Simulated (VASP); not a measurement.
A run of VASP 6.6.1 is set up as follows.

Contents of INCAR:

```
SYSTEM = MnBr2
PREC     = Accurate       ! precision mode
ENCUT    = 520            ! plane-wave cutoff, eV
EDIFF    = 1E-6           ! SCF threshold, eV
ISMEAR   = 0              ! smearing method
SIGMA    = 0.05           ! smearing width, eV
LREAL    = .False.        ! projectors in reciprocal space
LASPH    = .True.         ! aspherical terms in the spheres
NELM     = 150            ! most SCF steps
ALGO     = Normal         ! electronic algorithm
ISIF     = 2              ! what is computed and relaxed
LWAVE    = .False.        ! write WAVECAR
LCHARG   = .False.        ! write CHGCAR
LMAXMIX  = 4              ! l up to which the mixer works
LDAU     = .True.         ! DFT+U
LDAUTYPE = 2            
LDAUL    = 2 -1           ! shell
LDAUU    = 4.9 0          ! U, eV
LDAUJ    = 0 0          
LDAUPRINT= 1            
GGA      = CA             ! functional
NBANDS   = 20             ! bands
```

The input KPOINTS:

```
Automatic mesh
0
Gamma
  8 8 4
  0 0 0
```

The input POSCAR:

```
MnBr2
1.0
    3.8258920574      0.0000000000      0.0000000000
   -1.9129460287      3.3133197139      0.0000000000
    0.0000000000      0.0000000000      6.1709537350
Mn Br
1 2
Direct
    0.0000000000      0.0000000000      0.0000000000
    0.3333333333      0.6666666667      0.2434265097
    0.6666666667      0.3333333333      0.7565734903
```

Potentials or basis: VASP PAW LDA potentials, release 64 (Mn_pv, Br).

Command:

```bash
$ cat potpaw_LDA.64/Mn_pv/POTCAR potpaw_LDA.64/Br/POTCAR > POTCAR
$ mpirun -np 1 vasp_std > vasp.out
```

(1) Estimate the largest force.

(2) Estimate the pressure.

(3) Estimate the band gap on the k mesh.

Results:

(1) 1.361 eV/Å.

(2) -9.0 GPa.

(3) zero (an odd number of electrons rules out a gap without spin polarisation).

Caveat: the cell stands under tension; an odd number of electrons without spin polarisation forces a metal; a magnetic or distorted state may lie lower; the run has no spin polarisation; U without spin polarisation on a metal has little footing.

Run time: the LDA+U single point behind this (3 atoms in its input) needed 88 s on one MPI rank of virtual AMD Turin. The host was shared with other jobs.
